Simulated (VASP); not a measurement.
Write the native input for VASP 6.6.1 that does the following.

```yaml
Task: single point
Functional: PBE
Potentials_or_basis: VASP PAW PBE potentials, release 64 (Mg_sv, F)
Cutoff: 840 eV
k_mesh: 6 × 6 × 6
Occupations: gaussian, width 0.1 eV
Spin: no spin polarisation
Dipole_correction: no
Further_INCAR_settings: ALGO = Normal; EDIFF = 1e-06; NBANDS = 19
```

The structure of MgF2 lies in POSCAR:

```
MgF2
1.0
    0.0000000000      2.5423616512      2.5423616512
    2.5423616512      0.0000000000      2.5423616512
    2.5423616512      2.5423616512      0.0000000000
Mg F
1 2
Direct
    0.0000000000      0.0000000000      0.0000000000
    0.7500000000      0.7500000000      0.7500000000
    0.2500000000      0.2500000000      0.2500000000
```

The input as run:

INCAR

```
SYSTEM = MgF2
  PREC = Accurate
  ENCUT = 840
  EDIFF = 1E-6
  ISMEAR = 0
  SIGMA = 0.1
  LREAL = .FALSE.
  LASPH = .TRUE.
  NELM = 120
  ALGO = Normal
  ISIF = 2
  LWAVE = .FALSE.
  LCHARG = .TRUE.
  GGA = PE
  LELF = .TRUE.
  LVHAR = .TRUE.
  NBANDS = 19
  GGA_COMPAT = .FALSE.
```

KPOINTS

```
Automatic mesh
0
G
  6 6 6
  0 0 0
```

Potentials or basis: VASP PAW PBE potentials, release 64 (Mg_sv, F).

Run with:

```console
$ cat potpaw_PBE.64/Mg_sv/POTCAR potpaw_PBE.64/F/POTCAR > POTCAR
$ mpirun -np 1 vasp_std > vasp.out
```

It gave:

```
Pressure               : -4.9 GPa
Band gap on the k mesh : 5.84 eV (least direct gap 6.44 eV)
```

Caveat: the cell stands under tension.

Wall time 26 s on 1 thread of Intel(R) Xeon(R) Platinum 8259CL CPU @ 2.50GHz (Skylake/Cascade Lake), with other jobs on the host, peak memory 0.2 GiB.
